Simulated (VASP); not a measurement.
Wanted: the native input for a VASP 6.6.1 run.

| Quantity | Value |
| --- | --- |
| Task | single point |
| Functional | r2SCAN |
| Potentials or basis | VASP PAW PBE potentials, release 64 (Pd) |
| Cutoff | 550 eV |
| k mesh | 18 × 18 × 18 |
| Occupations | gaussian, width 0.05 eV |
| Spin | no spin polarisation |
| Dipole correction | no |
| Further INCAR settings | ALGO = Normal; EDIFF = 1e-06; NBANDS = 11 |

Crystal: Pd.

```xyz
1
Lattice="0.0000 1.9502 1.9502 1.9502 0.0000 1.9502 1.9502 1.9502 0.0000" Properties=species:S:1:pos:R:3 pbc="T T T"
Pd    0.0000    0.0000    0.0000
```

These files were run (other wordings do the same):

POSCAR

```
Pd
1.0
    0.0000000000      1.9502496264      1.9502496264
    1.9502496264      0.0000000000      1.9502496264
    1.9502496264      1.9502496264      0.0000000000
Pd
1
Direct
    0.0000000000      0.0000000000      0.0000000000
```

INCAR.step1

```
SYSTEM = Pd
ALGO = Normal
EDIFF = 1E-5
ENCUT = 550
GGA = PE
GGA_COMPAT = .False.
ISMEAR = 0
LASPH = .True.
LCHARG = .False.
LREAL = .False.
LWAVE = .True.
NBANDS = 11
NELM = 120
PREC = Accurate
SIGMA = 0.05
```

INCAR.step2

```
SYSTEM = Pd
ALGO = Normal
EDIFF = 1E-6
ENCUT = 550
GGA_COMPAT = .False.
ISIF = 2
ISMEAR = 0
ISTART = 1
LASPH = .True.
LCHARG = .False.
LMIXTAU = .True.
LREAL = .False.
LWAVE = .False.
METAGGA = R2SCAN
NBANDS = 11
NELM = 120
PREC = Accurate
SIGMA = 0.05
```

KPOINTS

```
k-points
0
Gamma
  18 18 18
  0 0 0
```

Potentials or basis: VASP PAW PBE potentials, release 64 (Pd).

Run with:

```console
$ cat potpaw_PBE.64/Pd/POTCAR > POTCAR
$ cp INCAR.step1 INCAR
$ mpirun -np 1 vasp_std > vasp.out
$ cp INCAR.step2 INCAR
$ mpirun -np 1 vasp_std > vasp.out
```

It gave:

```json
{
  "Pressure": "1.6 GPa",
  "Band gap on the k mesh": "zero (bands 5 and 6 overlap by 1.66 eV)"
}
```

Caveat: the PAW data sets were made with another functional, which shifts forces and pressure a little.

Run time: 91 s on 1 thread of Intel Xeon 8481C, with other jobs on the host, peak memory 0.17 GiB.
